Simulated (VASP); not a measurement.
# Hf7SnO15 (a cell with a defect) in VASP: notebook, part 2 of 2

VASP 6.6.1.

**3. Single point, PBE**

INCAR

```
SYSTEM = Hf7SnO15
PREC = Accurate ; ENCUT = 520
EDIFF = 1E-6 ; ISMEAR = -1
SIGMA = 0.01 ; LREAL = .False.
LASPH = .True. ; NELM = 120
ALGO = Normal ; ISIF = 2
LWAVE = .False. ; LCHARG = .True.
GGA = PE ; LELF = .True.
LVHAR = .True. ; NELECT = 172.0
NBANDS = 104 ; GGA_COMPAT = .False.
```

KPOINTS

```
Automatic mesh
0
Gamma
  1 1 1
  0 0 0
```

POSCAR

```
Hf7SnO15
1.0
    0.0000000000      5.0697034800      5.1017273300
    5.2943205200      0.0000000000      5.1017273300
    5.2943205200      5.0697034800      0.0000000000
Hf Sn O
7 1 15
Direct
    0.2430928257      0.0068002536      0.0269998254
    0.2573728782      0.4832854026      0.9951181149
    0.7772166163      0.9738408249      0.4878030980
    0.2231895246      0.0255725507      0.5022542480
    0.7240669163      0.5098360716     -0.0018227225
    0.2543054788      0.4956117993      0.4694412544
    0.7549713047      1.0155488319      0.9638225215
    0.7331908756      0.4937546114      0.5498228578
    0.0274665522      0.3440238336      0.0488244223
    0.5572362747      0.8297753151      0.5040705634
    0.4073226177      0.4715062207      0.6579660232
    0.9060743493      0.9756647175      0.1615959460
    0.0922010252      0.3919188066      0.3520772831
    0.6276036884      0.8556988724      0.8920896147
    0.3431899913      0.6492946187      0.1117475289
    0.8407288947      0.1520337512      0.6133197707
    0.1286258389      0.8577887972      0.4088421416
    0.6271161944      0.3620666597      0.9030560203
    0.4014937786      0.0910428649      0.1431970263
    0.9004205663      0.5847919283      0.6470580955
    0.2254337117      0.1464513664      0.7086726374
    0.0682520171      0.7914634851      0.8509393441
    0.5867388047      0.2953139320      0.3384715624
```

Potentials or basis: VASP PAW PBE potentials, release 64 (Hf_pv, Sn_d, O).

The run is started by

```sh
> cat potpaw_PBE.64/Hf_pv/POTCAR potpaw_PBE.64/Sn_d/POTCAR potpaw_PBE.64/O/POTCAR > POTCAR
> mpirun -np 1 vasp_gam > vasp.out
```

OUTCAR:

```text
SYSTEM = Hf7SnO15
   PREC = Accurate
   ENCUT = 520
   EDIFF = 1E-6
   ISMEAR = -1
   LREAL = .False.
   LASPH = .True.
   NELM = 120
   ISIF = 2
   GGA = PE
   NELECT = 172.0

 ion  position               nearest neighbor table
   1  0.243  0.007  0.027-  21 2.05  19 2.14  15 2.17  12 2.21   9 2.23  17 2.27  14 2.30   3 3.41
                             2 3.44   6 3.45   4 3.49   7 3.51   5 3.61   7 3.73   5 3.74   6 3.78
   2  0.257  0.483  0.995-  22 1.99   9 2.13  13 2.15  11 2.19  18 2.21  15 2.22  19 2.34   8 3.39
                             1 3.44   5 3.47   4 3.48   6 3.51   7 3.55   4 3.73   5 3.73   7 3.79
   3  0.777  0.974  0.488-  23 2.06  12 2.10  17 2.10  10 2.23  16 2.24  20 2.32  14 2.41   1 3.41
                             4 3.47   8 3.47   6 3.51   5 3.52   7 3.58   5 3.70   4 3.76   7 3.77
   4  0.223  0.026  0.502-  10 2.11  21 2.13  17 2.15  13 2.19  19 2.19  16 2.28  22 2.30   7 3.42
                             6 3.45   3 3.47   2 3.48   1 3.49   8 3.54   2 3.73   3 3.76   1 3.85
   5  0.724  0.510  0.998-   9 2.02  18 2.04  14 2.07  20 2.14  23 2.17  15 2.27   8 3.32   6 3.46
                             2 3.47   3 3.52   1 3.61   7 3.66   3 3.70   7 3.70   2 3.73   1 3.74
   6  0.254  0.496  0.469-  11 2.05  15 2.13  23 2.14  20 2.15  17 2.21  21 2.28  13 2.28   4 3.45
                             1 3.45   5 3.46   8 3.50   3 3.51   2 3.51   8 3.76   1 3.78   2 3.82
   7  0.755  0.016  0.964-  12 2.04  16 2.09  22 2.10  18 2.11  19 2.15  14 2.16   8 3.23   4 3.42
                             1 3.51   2 3.55   3 3.58   5 3.66   5 3.70   1 3.73   3 3.77   2 3.79
   8  0.733  0.494  0.550-  10 2.07  16 2.09  18 2.10  20 2.13  11 2.14  13 2.21   7 3.23   5 3.32
                             2 3.39   3 3.47   6 3.50   4 3.54   6 3.76
   9  0.027  0.344  0.049-   5 2.02   2 2.13   1 2.23
  10  0.557  0.830  0.504-   8 2.07   4 2.11   3 2.23
  11  0.407  0.472  0.658-   6 2.05   8 2.14   2 2.19
  12  0.906  0.976  0.162-   7 2.04   3 2.10   1 2.21
  13  0.092  0.392  0.352-   2 2.15   4 2.19   8 2.21   6 2.28
  14  0.628  0.856  0.892-   5 2.07   7 2.16   1 2.30   3 2.41
  15  0.343  0.649  0.112-   6 2.13   1 2.17   2 2.22   5 2.27
  16  0.841  0.152  0.613-   8 2.09   7 2.09   3 2.24   4 2.28
  17  0.129  0.858  0.409-   3 2.10   4 2.15   6 2.21   1 2.27
  18  0.627  0.362  0.903-   5 2.04   8 2.10   7 2.11   2 2.21
  19  0.401  0.091  0.143-   1 2.14   7 2.15   4 2.19   2 2.34
  20  0.900  0.585  0.647-   8 2.13   5 2.14   6 2.15   3 2.32
  21  0.225  0.146  0.709-   1 2.05   4 2.13   6 2.28
  22  0.068  0.791  0.851-   2 1.99   7 2.10   4 2.30
  23  0.587  0.295  0.338-   3 2.06   6 2.14   5 2.17

  LATTYP: Found a face centered orthorhombic cell.
[... 192 lines left out ...]
 number of electron     172.0000007 magnetization

 Free energy of the ion-electron system (eV)
  ---------------------------------------------------
  ext. energy  EPLUGINS =         0.00000000
  ---------------------------------------------------
  free energy    TOTEN  =      -231.69193101 eV

  energy without entropy =     -231.69193101  energy(sigma->0) =     -231.69193101

 E-fermi :   3.8323     XC(G=0): -11.2725

 val. band max:        3.5475119569   @ k =   0.0000   0.0000   0.0000
 cond. band min:       5.5367096848   @ k =   0.0000   0.0000   0.0000
 fundamental gap:      1.9891977279
 Fermi energy:         3.8323452458

 k-point     1 :       0.0000    0.0000    0.0000
  band No.  band energies     occupation
      1     -26.1149      2.00000
      2     -26.0482      2.00000
      3     -26.0420      2.00000
      4     -26.0042      2.00000
      5     -25.9815      2.00000
      6     -25.9326      2.00000
[... 90 lines left out ...]
     97       9.1633      0.00000
     98       9.2682      0.00000
 [bands above 98 left out]

------------------------ aborting loop because EDIFF is reached ----------------------------------------

  FORCE on cell =-STRESS in cart. coord.  units (eV):
  Direction    XX          YY          ZZ          XY          YZ          ZX
  --------------------------------------------------------------------------------------
  -------------------------------------------------------------------------------------
  Total      -25.2825880    -20.7506991    -17.3116352      4.6597968     -0.8679378      2.5937182
  in kB     -147.9081421   -121.3956954   -101.2764910     27.2607334     -5.0776080     15.1737644
  external PRESSURE =    -123.5267762 kB  Pullay stress =       0.0000000 kB

 VOLUME and BASIS-vectors are now :
 -----------------------------------------------------------------------------
  energy-cutoff  :      520.00
  volume of cell :      273.87
      direct lattice vectors                 reciprocal lattice vectors
     0.000000000  5.069703480  5.101727330    -0.094440825  0.098625097  0.098006022
     5.294320520  0.000000000  5.101727330     0.094440825 -0.098625097  0.098006022
     5.294320520  5.069703480  0.000000000     0.094440825  0.098625097 -0.098006022

 POSITION                                       TOTAL-FORCE (eV/Angst)
 -----------------------------------------------------------------------------------
      0.17895      1.36929      1.27489         0.047166      0.017432     -0.046864
      7.82714      6.34976      3.77864        -0.024387     -0.013468     -0.028640
      7.73841      6.41327      8.93342        -0.097004     -0.020382      0.082101
      2.79448      3.67778      1.26912         0.009837     -0.023385     -0.021415
      7.98391      8.73127      6.29504        -0.080551     -0.075894     -0.046628
      5.10930      3.66918      3.82587        -0.013883     -0.006491      0.003941
[... 15 lines left out ...]
      8.69541      4.66003      4.38603         0.032009      0.042034     -0.010474
      3.35546      4.69054      4.49999         0.021075      0.008168      0.002434
 -----------------------------------------------------------------------------------
    total drift:                               -0.000227     -0.000205     -0.000561

  FREE ENERGIE OF THE ION-ELECTRON SYSTEM (eV)
  ---------------------------------------------------
  free  energy   TOTEN  =      -231.6919310075 eV

  energy  without entropy=     -231.6919310075  energy(sigma->0) =     -231.69193101
```

It took 2.5 min on 1 thread of Intel Xeon (Emerald Rapids), shared host; peak memory 0.41 GiB.

Results:

* Free energy: -231.6919 eV
* Largest force: 0.177 eV/Å

Forces in eV/Å, atoms in the order of the input:
```
Hf   0.047  0.017 -0.047
Hf  -0.024 -0.013 -0.029
Hf  -0.097 -0.020  0.082
Hf   0.010 -0.023 -0.021
Hf  -0.081 -0.076 -0.047
Hf  -0.014 -0.006  0.004
Hf  -0.022 -0.075  0.083
Sn  -0.022 -0.004  0.010
O   -0.017 -0.031  0.041
O    0.127 -0.097  0.057
O    0.036 -0.107 -0.110
O    0.034 -0.010  0.002
O   -0.110  0.075  0.094
O    0.005  0.053 -0.008
O    0.022  0.041 -0.005
O   -0.087  0.117 -0.102
O    0.019 -0.048  0.009
O    0.087  0.098 -0.079
O   -0.013 -0.036 -0.014
O    0.072  0.080  0.094
O   -0.026  0.015 -0.008
O    0.032  0.042 -0.010
O    0.021  0.008  0.002
```

Caveat: the k points lie up to 1.06 Å⁻¹ apart, too coarse for converged energies, forces and pressures; the cell carries a net charge on a neutralising background, which shifts energy and pressure; the cell is charged against a uniform background, so pressure and absolute levels hang on convention; spin-orbit coupling is left out, which moves the levels of the heavy elements.

**4. Single point, PBE**

INCAR

```
SYSTEM = Hf7SnO15
PREC     = Accurate       ! precision mode
ENCUT    = 520            ! plane-wave cutoff, eV
EDIFF    = 1E-6           ! SCF threshold, eV
ISMEAR   = -1             ! smearing method
SIGMA    = 0.01           ! smearing width, eV
LREAL    = .False.        ! projectors in reciprocal space
LASPH    = .True.         ! aspherical terms in the spheres
NELM     = 120            ! most SCF steps
ALGO     = Normal         ! electronic algorithm
ISIF     = 2              ! what is computed and relaxed
LWAVE    = .False.        ! write WAVECAR
LCHARG   = .True.         ! write CHGCAR
GGA      = PE             ! functional
LELF     = .True.         ! ELF
LVHAR    = .True.       
NELECT   = 172.0        
NBANDS   = 104            ! bands
GGA_COMPAT= .False.
```

KPOINTS

```
regular mesh
0
Gamma
  1 1 1
  0 0 0
```

POSCAR

```
Hf7SnO15
1.0
    0.0000000000      5.0697034800      5.1017273300
    5.2943205200      0.0000000000      5.1017273300
    5.2943205200      5.0697034800      0.0000000000
Hf Sn O
7 1 15
Direct
    0.2418473669      0.0134900738      0.0241240070
    0.2568128028      0.4812975971      0.9979653169
    0.7870093463      0.9802050532      0.5004620070
    0.2106918543      0.0353109049      0.4975801411
    0.7119269606      0.5203764522      0.0000973253
    0.2557057068      0.4937702555      0.4713494385
    0.7523688901      0.9899658967      1.0047920632
    0.7375574919      0.4785276885      0.5443212266
    0.0172552931      0.3546732474      0.0419085221
    0.6253569251      0.7558862391      0.3115264683
    0.3987390472      0.4627868078      0.6765650651
    0.9101323060      0.9840349779      0.1694276764
    0.1010039813      0.3854320509      0.3589951112
    0.6159340713      0.8732901676      0.8665729490
    0.3391957769      0.6525001082      0.1161991016
    0.8546285406      0.1435077122      0.6095951619
    0.1341987020      0.8499801212      0.4165731550
    0.6343784499      0.3541379239      0.9054832069
    0.3791700889      0.1142153543      0.1377999884
    0.8667850509      0.6154515546      0.6317881950
    0.2437198566      0.1296154623      0.7016725157
    0.0641142910      0.7945893827      0.8534863179
    0.5814953712      0.2949536647      0.3449020046
```

The run is started by

```sh
> cat potpaw_PBE.64/Hf_pv/POTCAR potpaw_PBE.64/Sn_d/POTCAR potpaw_PBE.64/O/POTCAR > POTCAR
> mpirun -np 1 vasp_gam > vasp.out
```

Wall time 94 s (1 thread of Intel Xeon (Emerald Rapids), shared host); peak memory 0.41 GiB.

Results (log left out):

| Item | Value |
| --- | --- |
| Free energy | -231.2111 eV |
| Largest force | 0.194 eV/Å |

Forces on the atoms (eV/Å):
```
Hf   0.007 -0.001 -0.024
Hf  -0.043 -0.017 -0.020
Hf  -0.028  0.069  0.138
Hf   0.087 -0.161 -0.020
Hf  -0.025 -0.068 -0.042
Hf  -0.059 -0.012  0.072
Hf  -0.007  0.044 -0.018
Sn  -0.045  0.020 -0.021
O   -0.019 -0.024  0.012
O   -0.022 -0.129  0.144
O    0.069 -0.117 -0.136
O    0.006 -0.024 -0.016
O   -0.122  0.101  0.067
O   -0.015  0.025 -0.020
O    0.004  0.054 -0.009
O   -0.155  0.082 -0.078
O    0.057 -0.037  0.015
O    0.128  0.073 -0.052
O    0.019 -0.037 -0.010
O    0.112  0.064  0.116
O   -0.021  0.006 -0.050
O    0.033  0.074 -0.042
O    0.038  0.017 -0.004
```

Levels at points of the mesh, in eV from the Fermi level:
```
           k point  band 82  band 83  band 84  band 85  band 86  band 87  band 88  band 89  band 90  band 91
(0.00, 0.00, 0.00)    -0.93    -0.88    -0.77    -0.57    -0.30     2.72     3.59     4.06     4.35     4.56
```

Caveat: the k points lie up to 1.06 Å⁻¹ apart, too coarse for converged energies, forces and pressures; the cell carries a net charge on a neutralising background, which shifts energy and pressure; the cell is charged against a uniform background, so pressure and absolute levels hang on convention; spin-orbit coupling is left out, which moves the levels of the heavy elements.
